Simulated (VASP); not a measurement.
Wanted: the native input for a VASP 6.6.1 run.

| Property | Result |
| --- | --- |
| Task | relaxation of cell and atoms |
| Functional | revPBE |
| Potentials or basis | VASP PAW PBE potentials, release 64 (Re) |
| Cutoff | 600 eV |
| k mesh | 14 × 14 × 14 |
| Occupations | fermi-dirac, width 0.1 eV |
| Spin | no spin polarisation |
| Dipole correction | no |
| Further INCAR settings | ALGO = Normal; EDIFF = 1e-07; IBRION = 2; EDIFFG = -0.01; NSW = 80; ISIF = 3 |

The structure of Re lies in POSCAR:

```
Re
1.0
   -1.5436774558      1.5436774558      1.5436774558
    1.5436774558     -1.5436774558      1.5436774558
    1.5436774558      1.5436774558     -1.5436774558
Re
1
Direct
    0.0000000000      0.0000000000      0.0000000000
```

This isn't the form of Re at room conditions, which is hcp.

One way to write it, as run:

INCAR

```
ALGO     = Normal         # electronic algorithm
EDIFF    = 1E-7           # SCF threshold, eV
EDIFFG   = -0.01          # ionic threshold
ENCUT    = 600            # plane-wave cutoff, eV
GGA      = RE             # functional
GGA_COMPAT= False        
IBRION   = 2              # ionic algorithm
ISIF     = 3              # what is computed and relaxed
ISMEAR   = -1             # smearing method
LASPH    = True           # aspherical terms in the spheres
LCHARG   = False          # write CHGCAR
LREAL    = False          # projectors in reciprocal space
LWAVE    = False          # write WAVECAR
NELM     = 120            # most SCF steps
NELMIN   = 4            
NSW      = 80             # ionic steps
PREC     = Accurate       # precision mode
SIGMA    = 0.1            # smearing width, eV
```

KPOINTS

```
k-points
0
Gamma
  14 14 14
```

Potentials or basis: VASP PAW PBE potentials, release 64 (Re).

Command:

```sh
$ cat potpaw_PBE.64/Re/POTCAR > POTCAR
$ mpirun -np 1 vasp_std > vasp.out
```

It gave:

```
Relaxed volume                        : 15.19 Å³/atom
Relaxed cell                          : a = 2.702 Å, b = 2.702 Å, c = 2.702 Å, α = 109.47°, β = 109.47°, γ = 109.47°
Space group after relaxing (to 0.1 Å) : Im-3m (No. 229)
Energy gained by relaxing             : 16.8 meV/atom
Ionic steps                           : 4
Pressure after relaxing               : 0.0 GPa
Band gap on the k mesh                : zero (an odd number of electrons rules out a gap without spin polarisation)
```

Caveat: the PAW data sets were made with another functional, which shifts forces and pressure a little; spin-orbit coupling is left out, which moves the levels of the heavy elements.

Run time: 39 s on 1 thread of Intel Xeon 8259CL, on a shared host, peak memory 0.16 GiB.
